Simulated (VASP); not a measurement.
Wanted: the native input for a VASP 6.6.1 run.

| Item | Value |
| --- | --- |
| Task | relaxation of cell and atoms |
| Functional | LDA |
| Potentials or basis | VASP PAW LDA potentials, release 64 (Pt, Rh_pv, Fe) |
| Cutoff | 600 eV |
| k mesh | 5 × 5 × 3, shifted |
| Occupations | gaussian, width 0.0112 eV |
| Spin | no spin polarisation |
| Dipole correction | no |
| Further INCAR settings | ALGO = Normal; EDIFF = 1e-07; IBRION = 2; EDIFFG = -0.01; NSW = 60; ISIF = 3 |

The structure of FePtRh lies in POSCAR:

```
FePtRh
1.0
    3.4362580000      0.0000000000      0.0000000000
    0.0000000000      3.4362580000      0.0000000000
    0.0000000000      0.0000000000      5.9385090000
Pt Rh Fe
2 2 2
Direct
    0.0000000000      0.0000000000      0.0000000000
    0.5000000000      0.5000000000      0.0000000000
    0.0000000000      0.5000000000      0.7500000000
    0.5000000000      0.0000000000      0.2500000000
    0.0000000000      0.5000000000      0.3570000000
    0.5000000000      0.0000000000      0.6430000000
```

These files were run (other wordings do the same):

INCAR

```
SYSTEM = FePtRh
PREC = Accurate
ENCUT = 600
EDIFF = 1E-7
ISMEAR = 0
SIGMA = 0.0112
LREAL = .False.
LASPH = .True.
NELM = 60
ALGO = Normal
ISIF = 3
LWAVE = .False.
LCHARG = .False.
IBRION = 2
NSW = 60
EDIFFG = -0.01
```

KPOINTS

```
Automatic mesh
0
Gamma
  5 5 3
  0.5 0.5 0.5
```

Potentials or basis: VASP PAW LDA potentials, release 64 (Pt, Rh_pv, Fe).

The run is started by

```bash
$ cat potpaw_LDA.64/Pt/POTCAR potpaw_LDA.64/Rh_pv/POTCAR potpaw_LDA.64/Fe/POTCAR > POTCAR
$ mpirun -np 1 vasp_std > vasp.out
```

Results of the run:

```json
{"Relaxed volume": "13.44 Å³/atom", "Relaxed cell": "a = 3.664 Å, b = 3.664 Å, c = 6.008 Å, α = 90.00°, β = 90.00°, γ = 90.00°", "Space group after relaxing (to 0.1 Å)": "P4/nmm (No. 129)", "Pressure after relaxing": "0.0 GPa", "Largest force after relaxing": "0.008 eV/Å", "Band gap on the k mesh": "zero (bands 33 and 34 overlap by 0.49 eV)"}
```

Caveat: the k points lie up to 0.35 Å⁻¹ apart in the final cell; the volume moved by over 15 % at a fixed basis, so the end points are rough; spin-orbit coupling is left out, which moves the levels of the heavy elements; the run has no spin polarisation.

It took 36 min on 1 thread of Intel Xeon 8259CL, on a shared host, peak memory 0.2 GiB.
